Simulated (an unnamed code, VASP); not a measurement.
GeSb2 in VASP and in the unnamed code

```
Ge Sb
1.0
     5.76995    0.00000    0.00000
     0.00000    7.43955    0.00000
     0.00000    0.00000    3.92424
Ge Sb
2 4
Direct
  0.00000 0.00000 0.00000
  0.50000 0.50000 0.50000
  0.18178 0.36788 0.00000
  0.81822 0.63212 0.00000
  0.68178 0.13212 0.50000
  0.31822 0.86788 0.50000
```

Alike in both runs: functional PBE; k mesh 4 × 4 × 4; occupations gaussian, width 0.1 eV; no spin polarisation.

The unnamed code relaxed the structure, and its values are those at the end. VASP's run is a single point on that final structure, the one shown.

```csv
,VASP,unnamed code
version,VASP 6.6.1,unnamed code
potentials or method,"VASP PAW PBE potentials, release 64 (Ge_d, Sb)","scalar-relativistic, plane waves, PAW"
plane-wave cutoff (eV),500,420
valence electrons in the cell,48,88
```

The unnamed code gave:

```
gap on the k mesh at the Fermi level (eV) : none
pressure (GPa)                            : -0.1
rms of the force components (eV/Å)        : 0.011
```

Question: What did VASP give for the same quantities?

Answer: gap on the k mesh at the Fermi level (eV): none; pressure (GPa): -0.1; rms of the force components (eV/Å): 0.017.

A gap of «none» marks a metal or a gap that the smearing closes. VASP's potentials hold 48 valence electrons a cell and the unnamed code's 88, so a difference there can come from the potentials and not from the codes.

The k mesh is coarse, so the values compare programs but aren't converged. Spin-orbit coupling is off throughout.

Run times:

- unnamed code: 165 s of wall time on 1 thread of an Arm Neoverse V1, started by `dft run input.yaml --threads 1 --pin off --max-ram 2560MiB --backend cpu --events-out ev --progress --plain --runs-dir out`.

Each run was timed once on a shared host, so it is rough. The unnamed code's time covers its whole relaxation, of 9 steps. The unnamed code was a development build.
